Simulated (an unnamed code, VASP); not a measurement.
Te2Mo in VASP and in the unnamed code

```
CELL_PARAMETERS angstrom
3.61468 0.00000 0.00000
-1.80734 3.13040 0.00000
0.00000 0.00000 17.36523
ATOMIC_POSITIONS crystal
Te 0.33333 0.66667 0.89804
Te 0.33333 0.66667 0.10196
Mo 0.00000 0.00000 0.00000
```

Alike in both runs: task single point; functional r2SCAN; k mesh 12 × 12 × 2; occupations gaussian, width 0.02 eV; no spin polarisation.

```csv
,VASP,unnamed code
version,VASP 6.6.1,unnamed code
potentials or method,"VASP PAW PBE potentials, release 64 (Te, Mo_sv)","scalar-relativistic, plane waves, PAW"
plane-wave cutoff (eV),520,500
valence electrons in the cell,26,46
```

```tsv
	VASP	unnamed code	unnamed code less VASP
gap on the k mesh at the Fermi level (eV)	1.00	1.00	-0.001
least direct gap on the mesh (eV)	1.00	1.00	-0.001
rms of the force components (eV/Å)	0.012	0.000	-0.0122
```

VASP's potentials were made for PBE, not for r2SCAN. Atom by atom the forces differ by 0.013 eV/Å (rms over components). The functional is the same, so the differences come from potentials, cutoffs and numerics. VASP's potentials hold 26 valence electrons a cell and the unnamed code's 46, so a difference there can come from the potentials and not from the codes.

Spin-orbit coupling is off throughout.

Time and hardware:

|  | VASP | unnamed code |
| --- | --- | --- |
| wall time | not given | 69 s |
| run on | 1 core | 1 thread |
| processor | Intel Xeon Platinum 8259CL (Skylake/Cascade Lake) | Intel Xeon at 2.5 GHz (Skylake/Cascade Lake) |
| launch command | `mpirun -np 1 vasp_std > vasp.out` | `dft run input.yaml --threads 1 --pin off --max-ram 2560MiB --backend cpu --events-out ev --progress --plain --runs-dir out` |

Each time is that of a single run on a shared host, so it is rough. A time includes anything else that the run computed. The unnamed code was a development build.
